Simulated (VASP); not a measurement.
# Sb: single point with LDA

Sb:

```
CELL_PARAMETERS angstrom
2.14712 1.23964 3.65372
-2.14712 1.23964 3.65372
0.00000 -2.47928 3.65372
ATOMIC_POSITIONS crystal
Sb 0.23591 0.23591 0.23591
Sb 0.76409 0.76409 0.76409
```

```
Program             : VASP 6.6.1
Task                : single point
Functional          : LDA
Potentials or basis : VASP PAW LDA potentials, release 64 (Sb)
Cutoff              : 520 eV
k mesh              : 12 × 12 × 12
Occupations         : gaussian, width 0.05 eV
Spin                : no spin polarisation
```

```
Pressure               : 0.3 GPa
Largest force          : 0.061 eV/Å
Band gap on the k mesh : zero (bands 5 and 6 overlap by 0.27 eV)
```

Forces on the atoms (eV/Å):
```
Sb   0.000  0.000  0.061
Sb   0.000  0.000 -0.061
```

Levels at points of the mesh, in eV from the Fermi level:
| k point | band 1 | band 2 | band 3 | band 4 | band 5 | band 6 | band 7 | band 8 | band 9 | band 10 |
| --- | --- | --- | --- | --- | --- | --- | --- | --- | --- | --- |
| (0.00, 0.00, 0.00) | -12.86 | -4.60 | -1.93 | -1.79 | -1.79 | 2.40 | 2.90 | 2.90 | 5.00 | 5.00 |
| (0.50, 0.00, 0.00) | -10.39 | -9.76 | -1.73 | -1.54 | -0.24 | -0.12 | 0.30 | 0.36 | 7.93 | 8.59 |
| (0.50, 0.50, 0.00) | -10.38 | -7.89 | -5.60 | -3.77 | -3.74 | 1.62 | 5.20 | 5.61 | 7.30 | 8.76 |
| (0.50, 0.50, 0.50) | -11.07 | -9.17 | -1.22 | -1.22 | -0.42 | 0.00 | 0.00 | 1.05 | 7.37 | 8.83 |

Wall time 75 s on 1 thread of Intel(R) Xeon(R) Platinum 8259CL CPU @ 2.50GHz (Skylake/Cascade Lake) (shared host), peak memory 0.25 GiB.

Caveat: spin-orbit coupling is left out, which moves the levels of the heavy elements.
